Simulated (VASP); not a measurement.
# Ga2S3 (Cc) in VASP: single point with r2SCAN

Aim: the single point of Ga2S3 with r2SCAN.

Program: VASP 6.6.1. These are calculated values, not measurements. Logs are shortened: lines on timing, memory, paths and dates and some standing lists are left out, and cuts for length are marked.

## 1. The cell of the first run

It takes space group Cc (No. 9, monoclinic). Conventional cell: a = 11.475 Å, b = 6.584 Å, c = 7.198 Å, α = 90.00°, β = 121.07°, γ = 90.00°. Ga (site symmetry 1) has 4 S at 2.21 to 2.36 Å within 2.9 Å. Ga (site symmetry 1) has 4 S at 2.21 to 2.36 Å within 2.9 Å. S (site symmetry 1) has 2 Ga at 2.21 Å within 2.9 Å. Within 3.1 Å of S (site symmetry 1) lie 3 Ga at 2.33 to 2.34 Å. Within 3.1 Å of S (site symmetry 1) lie 3 Ga at 2.34 to 2.36 Å.

## 2. Single point, r2SCAN

POSCAR

```
Ga2S3
1.0
    5.7376552000     -3.2919746400      0.0184027900
    5.7376552000      3.2919746400      0.0184027900
   -3.7345173300      0.0000000000      6.1538535400
Ga S
4 6
Direct
    0.6394461407      0.4448479310      0.1287721802
    0.4448479310      0.6394461407      0.6287721802
    0.2649221363      0.1382240590      0.1166721006
    0.1382240590      0.2649221363      0.6166721006
    0.9085539170      0.1006448241      0.9834569768
    0.1006448241      0.9085539170      0.4834569768
    0.4138654797      0.2595926659      0.4957183117
    0.2595926659      0.4138654797      0.9957183117
    0.5705941868      0.7578886695      0.0081904407
    0.7578886695      0.5705941868      0.5081904407
```

INCAR.step1

```
SYSTEM = Ga2S3
  PREC = Accurate
  ENCUT = 550
  ISMEAR = -1
  SIGMA = 0.02
  LREAL = .False.
  LASPH = .True.
  NELM = 120
  NBANDS = 55
  GGA = PE
  ALGO = Normal
  EDIFF = 1E-5
  LWAVE = .True.
  LCHARG = .False.
  GGA_COMPAT = .False.
```

INCAR.step2

```
SYSTEM = Ga2S3
  PREC = Accurate
  ENCUT = 550
  EDIFF = 1E-6
  ISMEAR = -1
  SIGMA = 0.02
  LREAL = .False.
  LASPH = .True.
  NELM = 120
  ALGO = Normal
  ISIF = 2
  LWAVE = .False.
  LCHARG = .True.
  METAGGA = R2SCAN
  LMIXTAU = .True.
  LELF = .True.
  LVHAR = .True.
  NBANDS = 55
  ISTART = 1
  GGA_COMPAT = .False.
```

KPOINTS

```
Automatic mesh
0
Gamma
  6 6 4
  0 0 0
```

Potentials or basis: VASP PAW PBE potentials, release 64 (Ga_d, S).

Started as:

```console
$ cat potpaw_PBE.64/Ga_d/POTCAR potpaw_PBE.64/S/POTCAR > POTCAR
$ cp INCAR.step1 INCAR
$ mpirun -np 1 vasp_std > vasp.out
$ cp INCAR.step2 INCAR
$ mpirun -np 1 vasp_std > vasp.out
```

OUTCAR:

```text
SYSTEM = Ga2S3
   PREC = Accurate
   ENCUT = 550
   EDIFF = 1E-6
   ISMEAR = -1
   LREAL = .False.
   LASPH = .True.
   NELM = 120
   ISIF = 2
   METAGGA = R2SCAN
   ISTART = 1

 ion  position               nearest neighbor table
   1  0.639  0.445  0.129-   5 2.21   8 2.34  10 2.34   9 2.36
   2  0.445  0.639  0.629-   6 2.21   7 2.34   9 2.34  10 2.36
   3  0.265  0.138  0.117-   5 2.21   8 2.33   7 2.34   9 2.36
   4  0.138  0.265  0.617-   6 2.21   7 2.33   8 2.34  10 2.36
   5  0.909  0.101  0.983-   1 2.21   3 2.21
   6  0.101  0.909  0.483-   2 2.21   4 2.21
   7  0.414  0.260  0.496-   4 2.33   2 2.34   3 2.34
   8  0.260  0.414  0.996-   3 2.33   1 2.34   4 2.34
   9  0.571  0.758  0.008-   2 2.34   3 2.36   1 2.36
  10  0.758  0.571  0.508-   1 2.34   4 2.36   2 2.36

  LATTYP: Found a base centered monoclinic cell.
 ALAT       =    11.4753694244
 B/A-ratio  =     0.5737461720
 C/A-ratio  =     0.6272887523
 COS(beta)  =    -0.5160557798

  Lattice vectors:

 A1 = (   5.7376552000,  -3.2919746400,   0.0184027900)
 A2 = (   5.7376552000,   3.2919746400,   0.0184027900)
 A3 = (  -3.7345173300,   0.0000000000,   6.1538535400)

Analysis of symmetry for initial positions (statically):
=====================================================================
 Subroutine PRICEL returns:
 Original cell was already a primitive cell.

 Routine SETGRP: Setting up the symmetry group for a
 base centered monoclinic supercell.

 Subroutine GETGRP returns: Found  2 space group operations
 (whereof  1 operations were pure point group operations)
 out of a pool of  4 trial point group operations.

The static configuration has the point symmetry C_1 .
 The point group associated with its full space group is C_1h.

Analysis of symmetry for dynamics (positions and initial velocities):
=====================================================================
 Subroutine PRICEL returns:
 Original cell was already a primitive cell.

 Routine SETGRP: Setting up the symmetry group for a
 base centered monoclinic supercell.

 Subroutine GETGRP returns: Found  2 space group operations
 (whereof  1 operations were pure point group operations)
 out of a pool of  4 trial point group operations.

The dynamic configuration has the point symmetry C_1 .
 The point group associated with its full space group is C_1h.

 Subroutine INISYM returns: Found  2 space group operations
 (whereof  1 operations are pure point group operations),
 and found     1 'primitive' translations

----------------------------------------------------------------------------------------

                                     Primitive cell

  volume of cell :     232.9231

  direct lattice vectors                    reciprocal lattice vectors
     5.737655200 -3.291974640  0.018402790     0.086974324 -0.151884524  0.052781094
     5.737655200  3.291974640  0.018402790     0.086974324  0.151884524  0.052781094
    -3.734517330  0.000000000  6.153853540    -0.000520185  0.000000000  0.162184127

  length of vectors
     6.614992282  6.614992282  7.198370168     0.182809424  0.182809424  0.162184961

  position of ions in fractional coordinates (direct lattice)
     0.639446141  0.444847931  0.128772180
     0.444847931  0.639446141  0.628772180
     0.264922136  0.138224059  0.116672101
     0.138224059  0.264922136  0.616672101
     0.908553917  0.100644824  0.983456977
     0.100644824  0.908553917  0.483456977
     0.413865480  0.259592666  0.495718312
     0.259592666  0.413865480  0.995718312
     0.570594187  0.757888669  0.008190441
     0.757888669  0.570594187  0.508190441

  ion indices of the primitive-cell ions
   primitive index   ion index
                 1           1
                 2           2
                 3           3
                 4           4
                 5           5
                 6           6
                 7           7
                 8           8
                 9           9
                10          10

----------------------------------------------------------------------------------------

 KPOINTS: Automatic mesh

Automatic generation of k-mesh.
 Grid dimensions read from file:
 generate k-points for:    6    6    4

 Generating k-lattice:

  Cartesian coordinates                     Fractional coordinates (reciprocal lattice)
     0.014495721 -0.025314087  0.008796849     0.166666667  0.000000000 -0.000000000
     0.014495721  0.025314087  0.008796849     0.000000000  0.166666667 -0.000000000
    -0.000130046  0.000000000  0.040546032     0.000000000  0.000000000  0.250000000

  Length of vectors
     0.030468237  0.030468237  0.040546240

  Shift w.r.t. Gamma in fractional coordinates (k-lattice)
     0.000000000  0.000000000  0.000000000

 Subroutine IBZKPT returns following result:
 ===========================================

 Found     47 irreducible k-points:

 Following reciprocal coordinates:
            Coordinates               Weight
  0.000000  0.000000  0.000000      1.000000
  0.166667 -0.000000 -0.000000      4.000000
  0.333333 -0.000000  0.000000      4.000000
  0.500000  0.000000  0.000000      2.000000
  0.166667  0.166667 -0.000000      2.000000
  0.333333  0.166667  0.000000      4.000000
[... 16 lines left out ...]
 -0.333333  0.166667  0.250000      4.000000
 -0.166667  0.166667  0.250000      4.000000
 [... further k-points ...]
   k-points           NKPTS =     47   k-points in BZ     NKDIM =     47   number of bands    NBANDS=     55
   number of dos      NEDOS =    301   number of ions     NIONS =     10
   total plane-waves  NPLWV = 163296
   dimension x,y,z NGX =    54 NGY =   54 NGZ =   56
   dimension x,y,z NGXF=   108 NGYF=  108 NGZF=  112
   ions per type =               4   6
   NGX,Y,Z   is equivalent  to a cutoff of  13.57, 13.57, 12.93 a.u.
   NGXF,Y,Z  is equivalent  to a cutoff of  27.14, 27.14, 25.87 a.u.
 SYSTEM =  Ga2S3
   PREC   = accura    normal or accurate (medium, high low for compatibility)
   ISTART =      1    job   : 0-new  1-cont  2-samecut
   ICHARG =      0    charge: 1-file 2-atom 10-const
   ISPIN  =      1    spin polarized calculation?
   LNONCOLLINEAR =      F non collinear calculations
   LSORBIT =      F    spin-orbit coupling
   LASPH  =      T    aspherical Exc in radial PAW
   ENCUT  =  550.0 eV  40.42 Ry    6.36 a.u.  12.65 12.65 13.76*2*pi/ulx,y,z
   NELM   =    120;   NELMIN=  2; NELMDL=  0     # of ELM steps
   EDIFF  = 0.1E-05   stopping-criterion for ELM
   LREAL  =      F    real-space projection
   EDIFFG = 0.1E-04   stopping-criterion for IOM
   NSW    =      0    number of steps for IOM
   IBRION =     -1    ionic relax: 0-MD 1-quasi-New 2-CG
   NFREE  =      0    steps in history (QN), initial steepest desc. (CG)
   ISIF   =      2    stress and relaxation
   ISYM   =      2    0-nonsym 1-usesym 2-fastsym
   POTIM  = 0.5000    time-step for ionic-motion
   TEBEG  =    0.0;   TEEND  =   0.0 temperature during run
   PSTRESS=    0.0 pullay stress
   NELECT =      88.0000    total number of electrons
   NUPDOWN=      -1.0000    fix difference up-down
   EMIN   =  10.00;   EMAX   =-10.00  energy-range for DOS
   EFERMI =   0.00;   METHOD = LEGACY
   ISMEAR =    -1;   SIGMA  =   0.02  broadening in eV -4-tet -1-fermi 0-gaus
   EFERMI_NEDOS =   21; number of points for ismear=-14 and -15
   IALGO  =     38    algorithm
   IMIX   =      4    mixing-type and parameters
     AMIX     =   0.40;   BMIX     =  1.00
     AMIX_MAG =   1.60;   BMIX_MAG =  1.00
  volume/ion in A,a.u.               =      23.29       157.18
  Fermi-wavevector in a.u.,A,eV,Ry     =   1.183491  2.236473 19.057005  1.400650
  Thomas-Fermi vector in A             =   2.319724
   LORBIT       =      0    0 simple, 1 ext, 2 COOP (PROOUT), +10 PAW based schemes
   METAGGA = R2SCAN    functional components
   LHFCALC =     F    Hartree Fock is set to
   AEXX    =    0.0000 exact exchange contribution
   IVDW    =     0    specifies the selected vdW correction
   LEPSILON=     F    determine dielectric tensor
   LRPA    =     F    only Hartree local field effects (RPA)
 non-spin polarized calculation
  energy-cutoff  :      550.00
  volume of cell :      232.92
 maximum number of plane-waves:      6853
 NGX is ok and might be reduce to    54
   NGX = 25   NGY = 25   NGZ = 27

 number of electron      88.0000008 magnetization

 Free energy of the ion-electron system (eV)
  ---------------------------------------------------
  ext. energy  EPLUGINS =         0.00000000
  ---------------------------------------------------
  free energy    TOTEN  =      -101.84575004 eV

  energy without entropy =     -101.84575004  energy(sigma->0) =     -101.84575004

 E-fermi :   2.8108     XC(G=0):  -9.6102

 val. band max:        2.3589681495   @ k =   0.0000   0.0000   0.0000
 cond. band min:       4.5254472777   @ k =   0.0000   0.0000   0.0000
 fundamental gap:      2.1664791282
 Fermi energy:         2.8107559981

 k-point     1 :       0.0000    0.0000    0.0000
  band No.  band energies     occupation
      1     -12.9448      2.00000
      2     -12.9207      2.00000
      3     -12.9096      2.00000
      4     -12.8898      2.00000
      5     -12.8327      2.00000
      6     -12.6710      2.00000
[... 47 lines left out ...]
     54       8.6877      0.00000
     55       9.2583      0.00000

 k-point     2 :       0.1667   -0.0000   -0.0000
  band No.  band energies     occupation
      1     -12.9448      2.00000
      2     -12.9249      2.00000
      3     -12.9022      2.00000
      4     -12.8860      2.00000
      5     -12.8370      2.00000
      6     -12.6918      2.00000
[... 47 lines left out ...]
     54       8.8240      0.00000
     55       9.1173      0.00000
[... 1216 lines left out ...]
     54       8.5933      0.00000
     55       8.9741      0.00000

 k-point    24 :      -0.1667    0.1667    0.2500
  band No.  band energies     occupation
      1     -12.9419      2.00000
      2     -12.9298      2.00000
      3     -12.8914      2.00000
      4     -12.8779      2.00000
      5     -12.8374      2.00000
      6     -12.7559      2.00000
[... 47 lines left out ...]
     54       8.8296      0.00000
     55       8.8798      0.00000

 [... further k-points ...]

------------------------ aborting loop because EDIFF is reached ----------------------------------------

  FORCE on cell =-STRESS in cart. coord.  units (eV):
  Direction    XX          YY          ZZ          XY          YZ          ZX
  --------------------------------------------------------------------------------------
  -------------------------------------------------------------------------------------
  Total       -2.3257930     -2.6146789     -3.8453665      0.0000000      0.0000000      0.3548668
  in kB      -15.9981241    -17.9852453    -26.4506132      0.0000000      0.0000000      2.4409750
  external PRESSURE =     -20.1446609 kB  Pullay stress =       0.0000000 kB

 VOLUME and BASIS-vectors are now :
 -----------------------------------------------------------------------------
  energy-cutoff  :      550.00
  volume of cell :      232.92
      direct lattice vectors                 reciprocal lattice vectors
     5.737655200 -3.291974640  0.018402790     0.086974324 -0.151884524  0.052781094
     5.737655200  3.291974640  0.018402790     0.086974324  0.151884524  0.052781094
    -3.734517330  0.000000000  6.153853540    -0.000520185  0.000000000  0.162184127

 POSITION                                       TOTAL-FORCE (eV/Angst)
 -----------------------------------------------------------------------------------
      5.74040     -0.64061      0.81240        -0.001916     -0.006808     -0.005847
      3.87314      0.64061      3.88933        -0.001916      0.006808     -0.005847
      1.87740     -0.41709      0.72540        -0.007816      0.000695     -0.008623
      0.01014      0.41709      3.80233        -0.007816     -0.000695     -0.008623
      2.11770     -2.65962      6.07062         0.000385      0.001633      0.001269
      3.98496      2.65962      2.99370         0.000385     -0.001633      0.001269
      2.01280     -0.50786      3.06297         0.001940     -0.007669      0.007924
      0.14554      0.50786      6.13990         0.001940      0.007669      0.007924
      7.59179      0.61657      0.07485         0.007408     -0.004265      0.005276
      5.72453     -0.61657      3.15178         0.007408      0.004265      0.005276
 -----------------------------------------------------------------------------------
    total drift:                                0.000570     -0.000000     -0.018954

  FREE ENERGIE OF THE ION-ELECTRON SYSTEM (eV)
  ---------------------------------------------------
  free  energy   TOTEN  =      -101.8457500387 eV

  energy  without entropy=     -101.8457500387  energy(sigma->0) =     -101.84575004
```

It took 2.2 h on 1 thread of Intel Xeon 8259CL, shared host; peak memory 0.74 GiB.

What came out:

- Free energy: -101.8458 eV
- Pressure: -2.0 GPa
- Largest force: 0.012 eV/Å
- Band gap on the k mesh: 2.17 eV

Forces on the atoms (eV/Å):
```
Ga  -0.002 -0.007 -0.006
Ga  -0.002  0.007 -0.006
Ga  -0.008  0.001 -0.009
Ga  -0.008 -0.001 -0.009
S    0.000  0.002  0.001
S    0.000 -0.002  0.001
S    0.002 -0.008  0.008
S    0.002  0.008  0.008
S    0.007 -0.004  0.005
S    0.007  0.004  0.005
```

Stress tensor (GPa, compression positive):
```
-1.60  0.00  0.24
 0.00 -1.80  0.00
 0.24  0.00 -2.65
```

Levels at points of the mesh, in eV from the valence-band top:
```csv
k point,band 40,band 41,band 42,band 43,band 44,band 45,band 46,band 47,band 48,band 49
"(0.00, 0.00, 0.00)",-1.24,-0.98,-0.68,-0.50,0.00,2.17,2.95,3.37,3.66,4.88
"(0.50, 0.00, 0.00)",-1.61,-1.31,-1.17,-1.00,-0.08,2.86,3.06,3.55,3.73,4.62
"(0.50, 0.50, 0.00)",-1.69,-1.63,-1.32,-1.13,-0.14,3.21,3.49,3.54,3.74,5.12
"(0.00, 0.00, 0.50)",-1.54,-1.07,-1.07,-0.52,-0.52,3.40,3.40,4.34,4.34,4.50
"(0.50, 0.00, 0.50)",-1.64,-1.44,-1.01,-0.71,-0.49,3.14,3.43,3.84,3.91,4.74
"(0.50, 0.50, 0.50)",-1.64,-1.27,-1.27,-0.46,-0.46,2.96,2.96,3.76,3.76,4.65
```

Caveat: the PAW data sets were made with another functional, which shifts forces and pressure a little. r2SCAN opens gaps a little over a GGA but as a rule still falls short of measured ones.
